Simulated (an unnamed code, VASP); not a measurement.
## Two plane-wave programs on GaSb

Contents of INCAR:

```
SYSTEM = GaSb
PREC     = Accurate       ! precision mode
ENCUT    = 520            ! plane-wave cutoff, eV
EDIFF    = 1E-7           ! SCF threshold, eV
ISMEAR   = 0              ! smearing method
SIGMA    = 0.15           ! smearing width, eV
LREAL    = .FALSE.        ! projectors in reciprocal space
LASPH    = .TRUE.         ! aspherical terms in the spheres
NELM     = 60             ! most SCF steps
ALGO     = Normal         ! electronic algorithm
ISIF     = 2              ! what is computed and relaxed
LWAVE    = .FALSE.        ! write WAVECAR
LCHARG   = .FALSE.        ! write CHGCAR
GGA      = PE             ! functional
NBANDS   = 16             ! bands
```

File KPOINTS:

```
regular mesh
0
G
  16 16 16
  0 0 0
```

File POSCAR:

```
GaSb
1.0
   -1.5496054241      2.2963702668      3.3153909758
    1.5496054241     -2.2963702668      3.3153909758
    1.5496054241      2.2963702668     -3.3153909758
Ga Sb
1 1
Direct
    0.0000000000      0.0000000000      0.0000000000
    0.5000000000      0.5000000000      0.0000000000
```

Input for the unnamed code:

```yaml
crystal:
  lattice:
    - [-1.5496054241, 2.2963702668, 3.3153909758]
    - [1.5496054241, -2.2963702668, 3.3153909758]
    - [1.5496054241, 2.2963702668, -3.3153909758]
  atoms:
    - { symbol: Ga, position: [0.0, 0.0, 0.0] }
    - { symbol: Sb, position: [0.5, 0.5, 0.0] }
basis:
  ecutwfc: 420
kpoints:
  mp_grid: { grid: [16, 16, 16] }
hamiltonian:
  xc: pbe
  pseudopotentials: { kind: paw, paw: { folder: soft_1 } }
scf:
  occupations: { method: gaussian, width: 0.15 }
output:
  forces: true
  stress: true
  eigenvalues: true
  write_density: true
  write_potential: true
  elf: true
  volumetric_format: npy
```

Change from the starting cell: strain +e along x and -e along y +0.0400, strain +e along z and -e/2 along x and y +0.1500.

Alike in both runs: task single point; functional PBE; k mesh 16 × 16 × 16; occupations gaussian, width 0.15 eV; no spin polarisation.

```csv
,VASP,unnamed code
version,VASP 6.6.1,unnamed code
potentials or method,"VASP PAW PBE potentials, release 64 (Ga_d, Sb)","scalar-relativistic, plane waves, PAW"
plane-wave cutoff (eV),520,420
valence electrons in the cell,18,28
```

|  | VASP | unnamed code | unnamed code less VASP |
| --- | --- | --- | --- |
| gap on the k mesh at the Fermi level (eV) | none | none | - |
| pressure (GPa) | 7.2 | 7.2 | -0.07 |
| traceless stress, the component that is largest in VASP (GPa) | -14.52 | -14.41 | +0.103 |

A gap of «none» marks a metal or a gap that the smearing closes. VASP's potentials hold 18 valence electrons a cell and the unnamed code's 28, so a difference there can come from the potentials and not from the codes.

Spin-orbit coupling is off throughout.

How long it took:

|  | unnamed code | VASP |
| --- | --- | --- |
| wall time | 18 s | not given |
| run on | 2 threads | 1 core |
| processor | Intel Xeon Platinum 8488C (Sapphire Rapids) | AMD EPYC 9R45 (Zen 5) |
| launch command | `dft run input.yaml --threads 2 --pin off --max-ram 4096MiB --backend cpu --events-out ev --progress --plain --runs-dir out` | `mpirun -np 1 vasp_std > vasp.out` |

Each time is that of a single run on a shared host, so it is rough. A run may also have computed things that aren't shown. The unnamed code was a development build. These times show the scale of the cost.
